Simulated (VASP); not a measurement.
# BeS (F-43m) in VASP: further runs, part 2 of 2

VASP 6.6.1. The steps go on from the part before.

**4. Single point, PBE**

INCAR

```
PREC = Accurate
ENCUT = 600
EDIFF = 1E-6
ISMEAR = 0
SIGMA = 0.01
LREAL = False
LASPH = True
NELM = 120
ALGO = Normal
ISIF = 2
LWAVE = False
LCHARG = False
GGA = PE
NBANDS = 11
GGA_COMPAT = False
```

KPOINTS

```
regular mesh
0
Gamma
  10 10 10
```

POSCAR

```
BeS
1.0
    0.0000000000      2.4343062304      2.4343062304
    2.4343062304      0.0000000000      2.4343062304
    2.4343062304      2.4343062304      0.0000000000
Be S
1 1
Direct
    0.0000000000      0.0000000000      0.0000000000
    0.2500000000      0.2500000000      0.2500000000
```

Potentials or basis: VASP PAW PBE potentials, release 64 (Be, S).

The run is started by

```
$ cat potpaw_PBE.64/Be/POTCAR potpaw_PBE.64/S/POTCAR > POTCAR
$ mpirun -np 1 vasp_std > vasp.out
```

OUTCAR:

```text
PREC = Accurate
   ENCUT = 600
   EDIFF = 1E-6
   ISMEAR = 0
   LREAL = False
   LASPH = True
   NELM = 120
   ISIF = 2
   GGA = PE

 ion  position               nearest neighbor table
   1  0.000  0.000  0.000-   2 2.11   2 2.11   2 2.11   2 2.11
   2  0.250  0.250  0.250-   1 2.11   1 2.11   1 2.11   1 2.11

  LATTYP: Found a face centered cubic cell.
 ALAT       =     4.8686124608

  Lattice vectors:

 A1 = (   0.0000000000,   2.4343062304,   2.4343062304)
 A2 = (   2.4343062304,   0.0000000000,   2.4343062304)
 A3 = (   2.4343062304,   2.4343062304,   0.0000000000)

Analysis of symmetry for initial positions (statically):
=====================================================================
 Subroutine PRICEL returns:
 Original cell was already a primitive cell.

 Routine SETGRP: Setting up the symmetry group for a
 face centered cubic supercell.

 Subroutine GETGRP returns: Found 24 space group operations
 (whereof 24 operations were pure point group operations)
 out of a pool of 48 trial point group operations.

The static configuration has the point symmetry T_d .

Analysis of symmetry for dynamics (positions and initial velocities):
=====================================================================
 Subroutine PRICEL returns:
 Original cell was already a primitive cell.

 Routine SETGRP: Setting up the symmetry group for a
 face centered cubic supercell.

 Subroutine GETGRP returns: Found 24 space group operations
 (whereof 24 operations were pure point group operations)
 out of a pool of 48 trial point group operations.

The dynamic configuration has the point symmetry T_d .

 Subroutine INISYM returns: Found 24 space group operations
 (whereof 24 operations are pure point group operations),
 and found     1 'primitive' translations

----------------------------------------------------------------------------------------
[... 118 lines left out ...]
   GGA     = PE    functional components
   LHFCALC =     F    Hartree Fock is set to
   AEXX    =    0.0000 exact exchange contribution
   IVDW    =     0    specifies the selected vdW correction
   LEPSILON=     F    determine dielectric tensor
   LRPA    =     F    only Hartree local field effects (RPA)
 non-spin polarized calculation
 Gauss-broadening in eV      SIGMA  =   0.01
  energy-cutoff  :      600.00
  volume of cell :       28.85
 maximum number of plane-waves:       982
   NGX = 13   NGY = 13   NGZ = 13

 number of electron       7.9999999 magnetization

 Free energy of the ion-electron system (eV)
  ---------------------------------------------------
  ext. energy  EPLUGINS =         0.00000000
  ---------------------------------------------------
  free energy    TOTEN  =       -10.01350877 eV

  energy without entropy =      -10.01350877  energy(sigma->0) =      -10.01350877

 E-fermi :   4.1589     XC(G=0):  -9.6833

 val. band max:        4.0562343025   @ k =   0.0000   0.0000   0.0000
 cond. band min:       7.1927627890   @ k =   0.5000   0.5000   0.0000
 fundamental gap:      3.1365284865
 Fermi energy:         4.1589391583

 k-point     1 :       0.0000    0.0000    0.0000
  band No.  band energies     occupation
      1      -9.5595      2.00000
      2       4.0562      2.00000
      3       4.0562      2.00000
      4       4.0562      2.00000
      5       9.7306      0.00000
      6       9.7306      0.00000
      7       9.7306      0.00000
      8       9.8454      0.00000
      9      16.8473      0.00000
     10      16.8473      0.00000
     11      18.8401      0.00000
[... 309 lines left out ...]
 k-point    24 :       0.4000    0.3000    0.0000
  band No.  band energies     occupation
      1      -7.9933      2.00000
      2      -0.0625      2.00000
      3       1.6447      2.00000
      4       1.9013      2.00000
      5       8.1350      0.00000
      6       9.9145      0.00000
      7      14.1452      0.00000
      8      14.2771      0.00000
      9      17.6972      0.00000
     10      19.3730      0.00000
     11      20.7805      0.00000

 [... further k-points ...]

------------------------ aborting loop because EDIFF is reached ----------------------------------------

  FORCE on cell =-STRESS in cart. coord.  units (eV):
  Direction    XX          YY          ZZ          XY          YZ          ZX
  --------------------------------------------------------------------------------------
  -------------------------------------------------------------------------------------
  Total        0.0856703      0.0856703      0.0856703     -0.0000000     -0.0000000      0.0000000
  in kB        4.7575706      4.7575706      4.7575706     -0.0000000     -0.0000000      0.0000000
  external PRESSURE =       4.7575706 kB  Pullay stress =       0.0000000 kB

 VOLUME and BASIS-vectors are now :
 -----------------------------------------------------------------------------
  energy-cutoff  :      600.00
  volume of cell :       28.85
      direct lattice vectors                 reciprocal lattice vectors
     0.000000000  2.434306230  2.434306230    -0.205397330  0.205397330  0.205397330
     2.434306230  0.000000000  2.434306230     0.205397330 -0.205397330  0.205397330
     2.434306230  2.434306230  0.000000000     0.205397330  0.205397330 -0.205397330

 POSITION                                       TOTAL-FORCE (eV/Angst)
 -----------------------------------------------------------------------------------
      0.00000      0.00000      0.00000         0.000000      0.000000      0.000000
      1.21715      1.21715      1.21715        -0.000000     -0.000000     -0.000000
 -----------------------------------------------------------------------------------
    total drift:                               -0.000000     -0.000000      0.000000

  FREE ENERGIE OF THE ION-ELECTRON SYSTEM (eV)
  ---------------------------------------------------
  free  energy   TOTEN  =       -10.0135087720 eV

  energy  without entropy=      -10.0135087720  energy(sigma->0) =      -10.01350877
```

OSZICAR:

```text
N       E                     dE             d eps       ncg     rms          rms(c)
DAV:   1     0.227252682813E+02    0.22725E+02   -0.41623E+03  1034   0.691E+02
DAV:   2    -0.887007841209E+01   -0.31595E+02   -0.30361E+02  1338   0.127E+02
DAV:   3    -0.101746362839E+02   -0.13046E+01   -0.13022E+01  1362   0.248E+01
DAV:   4    -0.101824565354E+02   -0.78203E-02   -0.78185E-02  1306   0.227E+00
DAV:   5    -0.101825094980E+02   -0.52963E-04   -0.52962E-04  1358   0.172E-01    0.557E+00
DAV:   6    -0.100510060616E+02    0.13150E+00   -0.11828E-01  1160   0.163E+00    0.380E+00
DAV:   7    -0.100121276581E+02    0.38878E-01   -0.11406E-01  1298   0.177E+00    0.101E+00
DAV:   8    -0.100133659159E+02   -0.12383E-02   -0.65438E-03  1337   0.416E-01    0.141E-01
DAV:   9    -0.100134589367E+02   -0.93021E-04   -0.50042E-04  1272   0.142E-01    0.278E-02
DAV:  10    -0.100135033750E+02   -0.44438E-04   -0.75446E-05  1243   0.494E-02    0.104E-02
DAV:  11    -0.100135084997E+02   -0.51247E-05   -0.16587E-05  1285   0.213E-02    0.865E-03
DAV:  12    -0.100135087720E+02   -0.27232E-06   -0.40563E-07   901   0.459E-03
   1 F= -.10013509E+02 E0= -.10013509E+02  d E =-.261700E-50
```

Run time: 29 s. Hardware: 1 thread of AMD EPYC 7R13, shared host; peak memory 0.13 GiB.

Results:

| Item | Value |
| --- | --- |
| Free energy | -10.0135 eV |
| Pressure | 0.5 GPa |
| Band gap on the k mesh | 3.14 eV, indirect (least direct gap 5.67 eV) |

Levels at points of the mesh, in eV from the valence-band top:
| k point | band 1 | band 2 | band 3 | band 4 | band 5 | band 6 | band 7 | band 8 |
| --- | --- | --- | --- | --- | --- | --- | --- | --- |
| (0.00, 0.00, 0.00) | -13.62 | 0.00 | 0.00 | 0.00 | 5.67 | 5.67 | 5.67 | 5.79 |
| (0.50, 0.00, 0.00) | -12.04 | -5.71 | -1.02 | -1.02 | 5.44 | 6.57 | 6.57 | 11.15 |
| (0.50, 0.50, 0.00) | -11.50 | -4.96 | -2.60 | -2.60 | 3.14 | 4.93 | 12.69 | 12.69 |

A k mesh can miss the band edges. As with any semilocal functional, this PBE gap is likely too small.

**5. Overview**

| level | potentials or basis | k mesh | cutoff (eV) | gap on the mesh (eV) | pressure (GPa) |
| --- | --- | --- | --- | --- | --- |
| LDA | VASP PAW LDA potentials, release 64 (Be, S) | 6 × 6 × 6 | 600 | 2.93 | -4.1 |
| r2SCAN | VASP PAW PBE potentials, release 64 (Be, S) | 4 × 4 × 4 | 660 | 3.59 | 0.8 |
| PBE | VASP PAW PBE potentials, release 64 (Be, S) | 10 × 10 × 10 | 600 | 3.14 | 0.5 |

Alike in all rows: task single point; no spin polarisation; cell as given; smearing gaussian 0.01 eV.

Caveats: some runs use coarse meshes; the PAW data sets were made with another functional, which shifts forces and pressure a little (some runs).

Absolute energies hang on the potentials; compare differences alone.
